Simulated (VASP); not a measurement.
# AgCl (I4/mmm) in VASP: further runs

Runs on AgCl. Level: PBE. Tasks: electric field gradients.

Program: VASP 6.6.1. These are calculated values, not measurements. Logs are shortened: lines on timing, memory, paths and dates and some standing lists are left out, and cuts for length are marked.

## 1. The cell of the first run

Symmetry: I4/mmm, No. 139, tetragonal system. Conventional cell: a = 4.039 Å, b = 4.039 Å, c = 5.546 Å, α = 90.00°, β = 90.00°, γ = 90.00°. Ag (site symmetry 4/mmm) has 6 Cl at 2.77 to 2.86 Å within 3.7 Å. Cl (site symmetry 4/mmm) has 6 Ag at 2.77 to 2.86 Å within 3.7 Å.

## 2. Electric field gradients, PBE (equal xx and yy strain of +3 %)

Input file INCAR:

```
SYSTEM = AgCl
PREC = Accurate
ENCUT = 400
EDIFF = 1E-8
ISMEAR = -1
SIGMA = 0.02
LREAL = .FALSE.
LASPH = .TRUE.
NELM = 120
ALGO = Normal
ISIF = 2
LWAVE = .FALSE.
LCHARG = .FALSE.
GGA = PE
LEFG = .TRUE.
NBANDS = 16
GGA_COMPAT = .FALSE.
```

Input file KPOINTS:

```
regular mesh
0
G
  8 8 8
  0 0 0
```

Input file POSCAR:

```
AgCl
1.0
    0.0000000000      2.8563445000      2.7731500000
    2.8563445000      0.0000000000      2.7731500000
    2.8563445000      2.8563445000      0.0000000000
Ag Cl
1 1
Direct
    0.5000000000      0.5000000000      0.5000000000
    0.0000000000      0.0000000000      0.0000000000
```

Potentials or basis: VASP PAW PBE potentials, release 64 (Ag, Cl).

Run with:

```console
$ cat potpaw_PBE.64/Ag/POTCAR potpaw_PBE.64/Cl/POTCAR > POTCAR
$ mpirun -np 1 vasp_std > vasp.out
```

OUTCAR:

```text
SYSTEM = AgCl
   PREC = Accurate
   ENCUT = 400
   EDIFF = 1E-8
   ISMEAR = -1
   LREAL = .FALSE.
   LASPH = .TRUE.
   NELM = 120
   ISIF = 2
   GGA = PE

 ion  position               nearest neighbor table
   1  0.500  0.500  0.500-   2 2.77   2 2.77   2 2.86   2 2.86   2 2.86   2 2.86
   2  0.000  0.000  0.000-   1 2.77   1 2.77   1 2.86   1 2.86   1 2.86   1 2.86

  LATTYP: Found a body centered tetragonal cell.
 ALAT       =     4.0394811307
 C/A-ratio  =     1.3730228761

  Lattice vectors:

 A1 = (   0.0000000000,  -2.8563445000,  -2.7731500000)
 A2 = (   0.0000000000,   2.8563445000,  -2.7731500000)
 A3 = (   2.8563445000,   0.0000000000,   2.7731500000)

Analysis of symmetry for initial positions (statically):
=====================================================================
 Subroutine PRICEL returns:
 Original cell was already a primitive cell.

 Routine SETGRP: Setting up the symmetry group for a
 body centered tetragonal supercell.

 Subroutine GETGRP returns: Found 16 space group operations
 (whereof 16 operations were pure point group operations)
 out of a pool of 16 trial point group operations.

The static configuration has the point symmetry D_4h.

Analysis of symmetry for dynamics (positions and initial velocities):
=====================================================================
 Subroutine PRICEL returns:
 Original cell was already a primitive cell.

 Routine SETGRP: Setting up the symmetry group for a
 body centered tetragonal supercell.

 Subroutine GETGRP returns: Found 16 space group operations
 (whereof 16 operations were pure point group operations)
 out of a pool of 16 trial point group operations.

The dynamic configuration has the point symmetry D_4h.

 Subroutine INISYM returns: Found 16 space group operations
 (whereof 16 operations are pure point group operations),
 and found     1 'primitive' translations

----------------------------------------------------------------------------------------

                                     Primitive cell

  volume of cell :      45.2506

  direct lattice vectors                    reciprocal lattice vectors
     0.000000000  2.856344500  2.773150000    -0.175048913  0.175048913  0.180300380
     2.856344500  0.000000000  2.773150000     0.175048913 -0.175048913  0.180300380
     2.856344500  2.856344500  0.000000000     0.175048913  0.175048913 -0.180300380

  length of vectors
     3.981088397  3.981088397  4.039481131     0.306255565  0.306255565  0.306255565

  position of ions in fractional coordinates (direct lattice)
     0.500000000  0.500000000  0.500000000
     0.000000000  0.000000000  0.000000000

  ion indices of the primitive-cell ions
   primitive index   ion index
                 1           1
                 2           2

----------------------------------------------------------------------------------------

 KPOINTS: regular mesh

Automatic generation of k-mesh.
 Grid dimensions read from file:
 generate k-points for:    8    8    8

 Generating k-lattice:

  Cartesian coordinates                     Fractional coordinates (reciprocal lattice)
    -0.021881114  0.021881114  0.022537548     0.125000000 -0.000000000  0.000000000
     0.021881114 -0.021881114  0.022537548    -0.000000000  0.125000000  0.000000000
     0.021881114  0.021881114 -0.022537548     0.000000000  0.000000000  0.125000000

  Length of vectors
     0.038281946  0.038281946  0.038281946

  Shift w.r.t. Gamma in fractional coordinates (k-lattice)
     0.000000000  0.000000000  0.000000000

 Subroutine IBZKPT returns following result:
 ===========================================

 Found     59 irreducible k-points:

 Following reciprocal coordinates:
            Coordinates               Weight
  0.000000  0.000000  0.000000      1.000000
  0.125000  0.000000  0.000000      8.000000
  0.250000  0.000000  0.000000      8.000000
  0.375000  0.000000  0.000000      8.000000
  0.500000  0.000000  0.000000      4.000000
  0.125000  0.125000  0.000000      2.000000
[... 16 lines left out ...]
  0.250000  0.000000  0.125000     16.000000
  0.375000  0.000000  0.125000     16.000000
 [... further k-points ...]
   k-points           NKPTS =     59   k-points in BZ     NKDIM =     59   number of bands    NBANDS=     16
   number of dos      NEDOS =    301   number of ions     NIONS =      2
   total plane-waves  NPLWV =  21952
   dimension x,y,z NGX =    28 NGY =   28 NGZ =   28
   dimension x,y,z NGXF=    56 NGYF=   56 NGZF=   56
   ions per type =               1   1
   NGX,Y,Z   is equivalent  to a cutoff of  11.69, 11.69, 11.52 a.u.
   NGXF,Y,Z  is equivalent  to a cutoff of  23.38, 23.38, 23.05 a.u.
 SYSTEM =  AgCl
   PREC   = accura    normal or accurate (medium, high low for compatibility)
   ISTART =      0    job   : 0-new  1-cont  2-samecut
   ICHARG =      2    charge: 1-file 2-atom 10-const
   ISPIN  =      1    spin polarized calculation?
   LNONCOLLINEAR =      F non collinear calculations
   LSORBIT =      F    spin-orbit coupling
   LASPH  =      T    aspherical Exc in radial PAW
   ENCUT  =  400.0 eV  29.40 Ry    5.42 a.u.   6.49  6.49  6.59*2*pi/ulx,y,z
   NELM   =    120;   NELMIN=  2; NELMDL= -5     # of ELM steps
   EDIFF  = 0.1E-07   stopping-criterion for ELM
   LREAL  =      F    real-space projection
   EDIFFG = 0.1E-06   stopping-criterion for IOM
   NSW    =      0    number of steps for IOM
   IBRION =     -1    ionic relax: 0-MD 1-quasi-New 2-CG
   NFREE  =      0    steps in history (QN), initial steepest desc. (CG)
   ISIF   =      2    stress and relaxation
   ISYM   =      2    0-nonsym 1-usesym 2-fastsym
   POTIM  = 0.5000    time-step for ionic-motion
   TEBEG  =    0.0;   TEEND  =   0.0 temperature during run
   PSTRESS=    0.0 pullay stress
   NELECT =      18.0000    total number of electrons
   NUPDOWN=      -1.0000    fix difference up-down
   EMIN   =  10.00;   EMAX   =-10.00  energy-range for DOS
   EFERMI =   0.00;   METHOD = LEGACY
   ISMEAR =    -1;   SIGMA  =   0.02  broadening in eV -4-tet -1-fermi 0-gaus
   EFERMI_NEDOS =   21; number of points for ismear=-14 and -15
   IALGO  =     38    algorithm
   IMIX   =      4    mixing-type and parameters
     AMIX     =   0.40;   BMIX     =  1.00
     AMIX_MAG =   1.60;   BMIX_MAG =  1.00
  volume/ion in A,a.u.               =      22.63       152.68
  Fermi-wavevector in a.u.,A,eV,Ry     =   1.203994  2.275218 19.723011  1.449600
  Thomas-Fermi vector in A             =   2.339731
   LORBIT       =      0    0 simple, 1 ext, 2 COOP (PROOUT), +10 PAW based schemes
   GGA     = PE    functional components
   LHFCALC =     F    Hartree Fock is set to
   AEXX    =    0.0000 exact exchange contribution
   IVDW    =     0    specifies the selected vdW correction
   LEPSILON=     F    determine dielectric tensor
   LRPA    =     F    only Hartree local field effects (RPA)
 non-spin polarized calculation
  energy-cutoff  :      400.00
  volume of cell :       45.25
 maximum number of plane-waves:       845
 NGX is ok and might be reduce to    28

 number of electron      18.0000003 magnetization

 Free energy of the ion-electron system (eV)
  ---------------------------------------------------
  ext. energy  EPLUGINS =         0.00000000
  ---------------------------------------------------
  free energy    TOTEN  =        -5.39665458 eV

  energy without entropy =       -5.39665458  energy(sigma->0) =       -5.39665458

 E-fermi :   3.6454     XC(G=0):  -9.6567

 val. band max:        3.1752372842   @ k =   0.5000   0.0000   0.0000
 cond. band min:       4.0271156764   @ k =   0.0000   0.0000   0.0000
 fundamental gap:      0.8518783922
 Fermi energy:         3.6454121409

 k-point     1 :       0.0000    0.0000    0.0000
  band No.  band energies     occupation
      1     -11.6796      2.00000
      2       0.8513      2.00000
      3       0.8513      2.00000
      4       0.9054      2.00000
      5       0.9118      2.00000
      6       0.9121      2.00000
[... 8 lines left out ...]
     15      15.8488      0.00000
     16      15.8488      0.00000
[... 419 lines left out ...]
 k-point    24 :       0.3750    0.0000    0.1250
  band No.  band energies     occupation
      1     -11.3934      2.00000
      2      -1.1701      2.00000
      3      -0.5045      2.00000
      4      -0.3351      2.00000
      5       1.0146      2.00000
      6       1.1586      2.00000
[... 8 lines left out ...]
     15      16.7345      0.00000
     16      16.9324      0.00000

 [... further k-points ...]

------------------------ aborting loop because EDIFF is reached ----------------------------------------

  FORCE on cell =-STRESS in cart. coord.  units (eV):
  Direction    XX          YY          ZZ          XY          YZ          ZX
  --------------------------------------------------------------------------------------
  -------------------------------------------------------------------------------------
  Total       -0.3556786     -0.3556786     -0.2790016      0.0000000      0.0000000      0.0000000
  in kB      -12.5934228    -12.5934228     -9.8785409      0.0000000      0.0000000      0.0000000
  external PRESSURE =     -11.6884622 kB  Pullay stress =       0.0000000 kB

 VOLUME and BASIS-vectors are now :
 -----------------------------------------------------------------------------
  energy-cutoff  :      400.00
  volume of cell :       45.25
      direct lattice vectors                 reciprocal lattice vectors
     0.000000000  2.856344500  2.773150000    -0.175048913  0.175048913  0.180300380
     2.856344500  0.000000000  2.773150000     0.175048913 -0.175048913  0.180300380
     2.856344500  2.856344500  0.000000000     0.175048913  0.175048913 -0.180300380

 POSITION                                       TOTAL-FORCE (eV/Angst)
 -----------------------------------------------------------------------------------
      2.85634      2.85634      2.77315         0.000000     -0.000000     -0.000000
      0.00000      0.00000      0.00000        -0.000000      0.000000      0.000000
 -----------------------------------------------------------------------------------
    total drift:                                0.000000      0.000000      0.000000

  FREE ENERGIE OF THE ION-ELECTRON SYSTEM (eV)
  ---------------------------------------------------
  free  energy   TOTEN  =        -5.3966545764 eV

  energy  without entropy=       -5.3966545764  energy(sigma->0) =       -5.39665458

 Electric field gradients (V/A^2)
---------------------------------------------------------------------
 ion       V_xx      V_yy      V_zz      V_xy      V_xz      V_yz
---------------------------------------------------------------------
   1       7.608     7.608   -15.217    -0.001    -0.002    -0.002
   2      -7.547    -7.547    15.094    -0.000     0.000     0.000
---------------------------------------------------------------------

 Electric field gradients after diagonalization (V/A^2)
 (convention: |V_zz| > |V_xx| > |V_yy|)
----------------------------------------------------------------------
 ion       V_xx      V_yy      V_zz     asymmetry (V_yy - V_xx)/ V_zz
----------------------------------------------------------------------
   1       7.609     7.608   -15.217       0.000
   2      -7.547    -7.547    15.094       0.000
----------------------------------------------------------------------

           NMR quadrupolar parameters

 Cq : quadrupolar parameter    Cq=e*Q*V_zz/h
 eta: asymmetry parameters     (V_yy - V_xx)/ V_zz
 Q  : nuclear electric quadrupole moment in mb (millibarn)
----------------------------------------------------------------------
 ion       Cq(MHz)       eta       Q (mb)
----------------------------------------------------------------------
   1      -0.037       0.000       1.000
   2       0.036       0.000       1.000
----------------------------------------------------------------------
```

Run time: 29 s. Hardware: 1 thread of Intel Xeon Platinum 8259CL at 2.50GHz (Skylake/Cascade Lake), shared host; peak memory 0.17 GiB.

Results:

| Property | Result |
| --- | --- |
| Free energy | -5.3967 eV |
| Pressure | -1.2 GPa |
| Band gap on the k mesh | 0.85 eV (least direct gap 2.99 eV) |
| Largest electric field gradient by atom | Ag -15.2; Cl +15.1 V/Å² |

Stress tensor (GPa, compression positive):
```
-1.26  0.00  0.00
 0.00 -1.26  0.00
 0.00  0.00 -0.99
```

Electric field gradients, principal values (V/Å²):
| atom | least | middle | greatest (by size) |
| --- | --- | --- | --- |
| 1 Ag | 7.608 | 7.609 | -15.217 |
| 2 Cl | -7.547 | -7.547 | 15.094 |

Caveat: the cell differs from its parent crystal (equal xx and yy strain of +3 %); without QUAD_EFG the Cq values of the log hold for a quadrupole moment of 1 mb, not for the nuclei.

## 3. Electric field gradients, PBE (equal xx and yy strain of +3 %)

Input file INCAR:

```
ALGO     = Normal         # electronic algorithm
EDIFF    = 1E-8           # SCF threshold, eV
ENCUT    = 400            # plane-wave cutoff, eV
GGA      = PE             # functional
GGA_COMPAT= F            
ISIF     = 2              # what is computed and relaxed
ISMEAR   = -1             # smearing method
LASPH    = T              # aspherical terms in the spheres
LCHARG   = F              # write CHGCAR
LEFG     = T            
LREAL    = F              # projectors in reciprocal space
LWAVE    = F              # write WAVECAR
NBANDS   = 16             # bands
NELM     = 120            # most SCF steps
PREC     = Accurate       # precision mode
SIGMA    = 0.02           # smearing width, eV
```

Input file KPOINTS:

```
k-points
0
Gamma
  8 8 8
```

POSCAR is that of step 2.

Potentials or basis: VASP PAW PBE potentials, release 64 (Ag, Cl).

Run with:

```console
$ cat potpaw_PBE.64/Ag/POTCAR potpaw_PBE.64/Cl/POTCAR > POTCAR
$ mpirun -np 1 vasp_std > vasp.out
```

OUTCAR:

```text
EDIFF = 1E-8
   ENCUT = 400
   GGA = PE
   ISIF = 2
   ISMEAR = -1
   LASPH = T
   LREAL = F
   NELM = 120
   PREC = Accurate

 ion  position               nearest neighbor table
   1  0.500  0.500  0.500-   2 2.77   2 2.77   2 2.86   2 2.86   2 2.86   2 2.86
   2  0.000  0.000  0.000-   1 2.77   1 2.77   1 2.86   1 2.86   1 2.86   1 2.86

  LATTYP: Found a body centered tetragonal cell.
 ALAT       =     4.0394811307
 C/A-ratio  =     1.3730228761

  Lattice vectors:

 A1 = (   0.0000000000,  -2.8563445000,  -2.7731500000)
 A2 = (   0.0000000000,   2.8563445000,  -2.7731500000)
 A3 = (   2.8563445000,   0.0000000000,   2.7731500000)

Analysis of symmetry for initial positions (statically):
=====================================================================
 Subroutine PRICEL returns:
 Original cell was already a primitive cell.

 Routine SETGRP: Setting up the symmetry group for a
 body centered tetragonal supercell.

 Subroutine GETGRP returns: Found 16 space group operations
 (whereof 16 operations were pure point group operations)
 out of a pool of 16 trial point group operations.

The static configuration has the point symmetry D_4h.

Analysis of symmetry for dynamics (positions and initial velocities):
=====================================================================
 Subroutine PRICEL returns:
 Original cell was already a primitive cell.

 Routine SETGRP: Setting up the symmetry group for a
 body centered tetragonal supercell.

 Subroutine GETGRP returns: Found 16 space group operations
[... 159 lines left out ...]
  band No.  band energies     occupation
      1     -11.6796      2.00000
      2       0.8513      2.00000
      3       0.8513      2.00000
      4       0.9054      2.00000
      5       0.9118      2.00000
      6       0.9121      2.00000
[... 433 lines left out ...]
      3      -0.5045      2.00000
      4      -0.3351      2.00000
      5       1.0146      2.00000
      6       1.1586      2.00000
[... 8 lines left out ...]
     15      16.7345      0.00000
     16      16.9324      0.00000

 [... further k-points ...]

------------------------ aborting loop because EDIFF is reached ----------------------------------------

  FORCE on cell =-STRESS in cart. coord.  units (eV):
  Direction    XX          YY          ZZ          XY          YZ          ZX
  --------------------------------------------------------------------------------------
  -------------------------------------------------------------------------------------
  Total       -0.3556786     -0.3556786     -0.2790016      0.0000000      0.0000000      0.0000000
  in kB      -12.5934228    -12.5934228     -9.8785409      0.0000000      0.0000000      0.0000000
  external PRESSURE =     -11.6884622 kB  Pullay stress =       0.0000000 kB

 VOLUME and BASIS-vectors are now :
 -----------------------------------------------------------------------------
  energy-cutoff  :      400.00
  volume of cell :       45.25
      direct lattice vectors                 reciprocal lattice vectors
     0.000000000  2.856344500  2.773150000    -0.175048913  0.175048913  0.180300380
     2.856344500  0.000000000  2.773150000     0.175048913 -0.175048913  0.180300380
     2.856344500  2.856344500  0.000000000     0.175048913  0.175048913 -0.180300380

 POSITION                                       TOTAL-FORCE (eV/Angst)
 -----------------------------------------------------------------------------------
      2.85634      2.85634      2.77315         0.000000     -0.000000     -0.000000
      0.00000      0.00000      0.00000        -0.000000      0.000000      0.000000
 -----------------------------------------------------------------------------------
    total drift:                                0.000000      0.000000      0.000000

  FREE ENERGIE OF THE ION-ELECTRON SYSTEM (eV)
  ---------------------------------------------------
  free  energy   TOTEN  =        -5.3966545764 eV

  energy  without entropy=       -5.3966545764  energy(sigma->0) =       -5.39665458

 Electric field gradients (V/A^2)
---------------------------------------------------------------------
 ion       V_xx      V_yy      V_zz      V_xy      V_xz      V_yz
---------------------------------------------------------------------
   1       7.608     7.608   -15.217    -0.001    -0.002    -0.002
   2      -7.547    -7.547    15.094    -0.000     0.000     0.000
---------------------------------------------------------------------

 Electric field gradients after diagonalization (V/A^2)
 (convention: |V_zz| > |V_xx| > |V_yy|)
----------------------------------------------------------------------
 ion       V_xx      V_yy      V_zz     asymmetry (V_yy - V_xx)/ V_zz
----------------------------------------------------------------------
   1       7.609     7.608   -15.217       0.000
   2      -7.547    -7.547    15.094       0.000
----------------------------------------------------------------------

           NMR quadrupolar parameters

 Cq : quadrupolar parameter    Cq=e*Q*V_zz/h
 eta: asymmetry parameters     (V_yy - V_xx)/ V_zz
 Q  : nuclear electric quadrupole moment in mb (millibarn)
----------------------------------------------------------------------
 ion       Cq(MHz)       eta       Q (mb)
----------------------------------------------------------------------
   1      -0.037       0.000       1.000
   2       0.036       0.000       1.000
----------------------------------------------------------------------
```

stdout:

```text
POSCAR found type information on POSCAR AgCl
 POSCAR found :  2 types and       2 ions
 scaLAPACK will be used
 LDA part: xc-table for (Slater+PW92), standard interpolation
 POSCAR, INCAR and KPOINTS ok, starting setup
 FFT: planning ... GRIDC
 FFT: planning ... GRID_SOFT
 FFT: planning ... GRID
 WAVECAR not read
 entering main loop
ion   1

ion   2
```

Wall time 29 s (1 thread of Intel Xeon Platinum 8259CL at 2.50GHz (Skylake/Cascade Lake), shared host); peak memory 0.17 GiB.

What came out:

| Property | Result |
| --- | --- |
| Free energy | -5.3967 eV |
| Pressure | -1.2 GPa |
| Band gap on the k mesh | 0.85 eV (least direct gap 2.99 eV) |
| Largest electric field gradient by atom | Ag -15.2; Cl +15.1 V/Å² |

Stress tensor (GPa, compression positive):
```
-1.26  0.00  0.00
 0.00 -1.26  0.00
 0.00  0.00 -0.99
```

Electric field gradients, principal values (V/Å²):
```tsv
atom	least	middle	greatest (by size)
1 Ag	7.608	7.609	-15.217
2 Cl	-7.547	-7.547	15.094
```

Caveat: the cell differs from its parent crystal (equal xx and yy strain of +3 %); without QUAD_EFG the Cq values of the log hold for a quadrupole moment of 1 mb, not for the nuclei.
